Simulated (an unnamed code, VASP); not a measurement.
## SiO2: VASP beside the unnamed code

```xyz
9
Lattice="4.8703 0.0000 0.0000 -2.4352 4.2178 0.0000 0.0000 0.0000 5.3608" Properties=species:S:1:pos:R:3 pbc="T T T"
Si    1.3052    2.2606    0.0000
Si   -1.1300    1.9572    3.5739
Si    2.2600    0.0000    1.7869
O     0.3490    1.7325    4.1705
O     0.7603    3.6538    0.5967
O    -1.1093    3.0494    2.3836
O     1.3259    1.1685    1.1903
O     3.1955    0.5640    2.9772
O     2.7842    2.4853    4.7642
```

Change from the starting cell: hydrostatic strain -1.0%.

Alike in both runs: task single point; functional r2SCAN; k mesh 6 × 6 × 6; no spin polarisation.

|  | VASP | unnamed code |
| --- | --- | --- |
| version | VASP 6.6.1 | unnamed code |
| potentials or method | VASP PAW PBE potentials, release 64 (Si, O) | plane waves, PAW |
| plane-wave cutoff (eV) | 660 | 500 |
| occupations | gaussian, width 0.01 eV | fixed |
| valence electrons in the cell | 48 | 48 |

VASP gave:

| Quantity | Value |
| --- | --- |
| gap on the k mesh at the Fermi level (eV) | 6.71 |
| pressure (GPa) | 1.2 |
| traceless stress, the component that is largest in VASP (GPa) | 0.23 |
| rms of the force components (eV/Å) | 0.008 |

Which values does the unnamed code return?

gap on the k mesh at the Fermi level (eV): 6.71; pressure (GPa): 1.3; traceless stress, the component that is largest in VASP (GPa): 0.19; rms of the force components (eV/Å): 0.000.

VASP's potentials were made for PBE, not for r2SCAN. Atom by atom the forces differ by 0.008 eV/Å (rms over components).

Time and hardware:

- unnamed code: 10 s of wall time on 2 threads of an AMD EPYC 7R13 (Zen 3), started by `dft run input.yaml --threads 2 --pin off --max-ram 29491MiB --backend cpu --events-out ev --progress --plain --runs-dir out`.

Each time is that of a single run on a host shared with other jobs, which can slow it. A time includes anything else that the run computed. The unnamed code was a development build. These times show the scale of the cost.
